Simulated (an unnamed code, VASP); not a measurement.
## Two plane-wave programs on Al2O3

```
Al O
1.0
     2.86736    0.00000    0.00000
    -1.43368    2.48321    0.00000
     0.00000    0.00000    7.30109
Al O
2 3
Direct
  0.00000 0.00000 0.19064
  0.00000 0.00000 0.80936
  0.33333 0.66667 0.28393
  0.66667 0.33333 0.00000
  0.33333 0.66667 0.71607
```

Alike in both runs: task single point; functional PBE; dispersion D3(BJ); k mesh 12 × 12 × 4; occupations gaussian, width 0.05 eV; no spin polarisation.

```csv
,VASP,unnamed code
version,VASP 6.6.1,unnamed code
potentials or method,"VASP PAW PBE potentials, release 64 (Al, O)","scalar-relativistic, plane waves, PAW"
plane-wave cutoff (eV),520,420
valence electrons in the cell,24,24
```

The unnamed code gave:

- gap on the k mesh at the Fermi level (eV): 4.57
- least direct gap on the mesh (eV): 4.69
- pressure (GPa): 0.0
- traceless stress, the component that is largest in VASP (GPa): -0.02
- rms of the force components (eV/Å): 0.000

Task: Which values does VASP return?

Result: gap on the k mesh at the Fermi level (eV): 4.54; least direct gap on the mesh (eV): 4.67; pressure (GPa): 0.0; traceless stress, the component that is largest in VASP (GPa): -0.30; rms of the force components (eV/Å): 0.017.

Atom by atom the forces differ by 0.017 eV/Å (rms over components).

How long it took:

- unnamed code: 5.5 s of wall time on 1 thread of an Arm Neoverse V1, started by `dft run input.yaml --threads 1 --pin off --max-ram 2560MiB --backend cpu --events-out ev --progress --plain --runs-dir out`.

Each run was timed once on a shared host, so it is rough. A run may also have computed things that aren't shown. The unnamed code was a development build.
